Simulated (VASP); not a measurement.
# EuMn3 in VASP: further runs, part 2 of 2

VASP 6.6.1. Earlier steps stand in the parts before.

### 5 Single point, PBE, collinear spin, ferrimagnetic start

This run uses another cell than the first one, of 17.92 Å³/atom.

Contents of INCAR:

```
SYSTEM = EuMn3
PREC = Accurate ; ENCUT = 520
EDIFF = 1E-6 ; ISMEAR = 0
SIGMA = 0.05 ; LREAL = .False.
LASPH = .True. ; NELM = 150
ALGO = Normal ; ISIF = 2
LWAVE = .False. ; LCHARG = .False.
ISPIN = 2 ; MAGMOM = 7.19 -3.77 -3.77 -3.77
LORBIT = 11 ; LMAXMIX = 6
GGA = PE ; NBANDS = 40
```

Contents of KPOINTS:

```
Automatic mesh
0
Gamma
  8 8 8
  0 0 0
```

Contents of POSCAR:

```
EuMn3
1.0
    4.1263427890      0.0000000000      0.0000000000
    0.0000000000      4.2088696448      0.0000000000
    0.0000000000      0.0000000000      4.1263427890
Eu Mn
1 3
Direct
    0.0000000000      0.0000000000      0.0000000000
    0.0000000000      0.5000000000      0.5000000000
    0.5000000000      0.5000000000      0.0000000000
    0.5000000000      0.0000000000      0.5000000000
```

Potentials or basis: VASP PAW PBE potentials, release 64 (Eu, Mn_pv).

Launch:

```
$ cat potpaw_PBE.64/Eu/POTCAR potpaw_PBE.64/Mn_pv/POTCAR > POTCAR
$ mpirun -np 1 vasp_std > vasp.out
```

OUTCAR:

```text
SYSTEM = EuMn3
   PREC = Accurate
   ENCUT = 520
   EDIFF = 1E-6
   ISMEAR = 0
   LREAL = .False.
   LASPH = .True.
   NELM = 150
   ISIF = 2
   ISPIN = 2
   LORBIT = 11
   GGA = PE

 ion  position               nearest neighbor table
   1  0.000  0.000  0.000-   4 2.92   4 2.92   4 2.92   4 2.92   3 2.95   2 2.95   3 2.95   2 2.95
                             3 2.95   2 2.95   2 2.95   3 2.95
   2  0.000  0.500  0.500-   3 2.92   3 2.92   3 2.92   3 2.92   1 2.95   1 2.95   4 2.95   1 2.95
                             4 2.95   4 2.95   1 2.95   4 2.95
   3  0.500  0.500  0.000-   2 2.92   2 2.92   2 2.92   2 2.92   4 2.95   1 2.95   4 2.95   4 2.95
[... 2304 lines left out ...]

 POSITION                                       TOTAL-FORCE (eV/Angst)
 -----------------------------------------------------------------------------------
      0.00000      0.00000      0.00000         0.000000      0.000000      0.000000
      0.00000      2.10443      2.06317         0.000000      0.000000      0.000000
      2.06317      2.10443      0.00000         0.000000      0.000000      0.000000
      2.06317      0.00000      2.06317         0.000000      0.000000      0.000000
 -----------------------------------------------------------------------------------
    total drift:                                0.000000     -0.000000     -0.000000

  FREE ENERGIE OF THE ION-ELECTRON SYSTEM (eV)
  ---------------------------------------------------
  free  energy   TOTEN  =       -36.5975549003 eV

  energy  without entropy=      -36.5923509464  energy(sigma->0) =      -36.59495292

 total charge

# of ion       s       p       d       f       tot
--------------------------------------------------
    1        2.101   5.680   0.733   6.374  14.888
    2        0.336   6.181   4.997   0.000  11.514
    3        0.336   6.181   4.997   0.000  11.514
    4        0.337   6.179   5.006   0.000  11.522
--------------------------------------------------
tot          3.109  24.220  15.734   6.374  49.437

 magnetization (x)

# of ion       s       p       d       f       tot
--------------------------------------------------
    1        0.013  -0.109   0.277   6.289   6.469
    2       -0.004  -0.003  -3.399   0.000  -3.406
    3       -0.004  -0.003  -3.399   0.000  -3.406
    4       -0.003  -0.001  -3.375   0.000  -3.379
--------------------------------------------------
tot          0.003  -0.117  -9.897   6.289  -3.722
```

OSZICAR:

```text
N       E                     dE             d eps       ncg     rms          rms(c)
DAV:   1     0.542980154534E+03    0.54298E+03   -0.27910E+04 18288   0.550E+03
DAV:   2     0.303152984562E+02   -0.51266E+03   -0.48321E+03 16720   0.830E+02
DAV:   3    -0.337108299817E+02   -0.64026E+02   -0.60706E+02 16960   0.191E+02
[... 42 lines left out ...]
DAV:  46    -0.365975183894E+02   -0.12852E-03   -0.18376E-04 20264   0.230E-01    0.360E-01
DAV:  47    -0.365975444955E+02   -0.26106E-04   -0.50080E-05 19528   0.930E-02    0.137E-01
DAV:  48    -0.365975532982E+02   -0.88026E-05   -0.15107E-05 15968   0.401E-02    0.692E-02
DAV:  49    -0.365975547272E+02   -0.14291E-05   -0.25007E-06 11792   0.239E-02    0.682E-02
DAV:  50    -0.365975549003E+02   -0.17302E-06   -0.16025E-06  9992   0.122E-02
   1 F= -.36597555E+02 E0= -.36594953E+02  d E =-.520395E-02  mag=    -3.6464
```

It took 21 min on 1 thread of Intel Xeon 8481C, shared host; peak memory 0.46 GiB.

Results:

| Item | Value |
| --- | --- |
| Free energy | -36.5976 eV |
| Pressure | -1.2 GPa |
| Net moment | -3.65 μB per cell |
| Site moments | Eu +6.47; Mn -3.41, -3.38 (each value once) μB |
| Valence electrons inside the program's atomic spheres | Eu 14.89; Mn 11.51, 11.52 (each value once) |

Stress tensor (GPa, compression positive):
```
-0.83  0.00  0.00
 0.00 -1.88  0.00
 0.00  0.00 -0.83
```

Levels at points of the mesh, in eV from the Fermi level:
Spin up:
| k point | band 24 | band 25 | band 26 | band 27 | band 28 | band 29 | band 30 | band 31 |
| --- | --- | --- | --- | --- | --- | --- | --- | --- |
| (0.00, 0.00, 0.00) | -0.75 | -0.74 | -0.74 | -0.66 | 0.91 | 1.02 | 1.02 | 2.11 |
| (0.50, 0.00, 0.00) | -0.48 | -0.33 | -0.16 | -0.09 | 0.12 | 0.37 | 0.43 | 1.24 |
| (0.00, 0.50, 0.00) | -0.36 | -0.36 | -0.20 | -0.14 | 0.09 | 0.42 | 0.42 | 1.17 |
| (0.50, 0.50, 0.00) | -0.69 | -0.18 | -0.18 | 0.20 | 0.43 | 0.47 | 0.49 | 0.50 |
| (0.50, 0.00, 0.50) | -0.68 | -0.31 | -0.31 | 0.15 | 0.41 | 0.48 | 0.48 | 0.48 |
| (0.50, 0.50, 0.50) | -0.75 | 0.24 | 0.61 | 0.61 | 0.69 | 1.03 | 1.08 | 1.13 |
Spin down:
```csv
k point,band 27,band 28,band 29,band 30,band 31,band 32,band 33,band 34
"(0.00, 0.00, 0.00)",-0.66,-0.66,-0.61,2.10,2.33,2.33,2.68,2.83
"(0.50, 0.00, 0.00)",-1.63,-1.62,-1.25,-0.66,1.83,1.98,2.41,3.57
"(0.00, 0.50, 0.00)",-1.60,-1.60,-1.20,-0.61,2.02,2.02,2.49,3.61
"(0.50, 0.50, 0.00)",-1.77,-1.68,-1.35,-0.92,0.82,0.87,3.04,3.16
"(0.50, 0.00, 0.50)",-1.77,-1.65,-1.34,-0.94,0.96,0.96,3.01,3.01
"(0.50, 0.50, 0.50)",-0.85,-0.83,-0.83,1.40,1.51,1.51,1.56,1.70
```

Caveat: spin-orbit coupling is left out, which moves the levels of the heavy elements; semilocal functionals describe open f shells poorly, which spoils levels, moments and volumes.
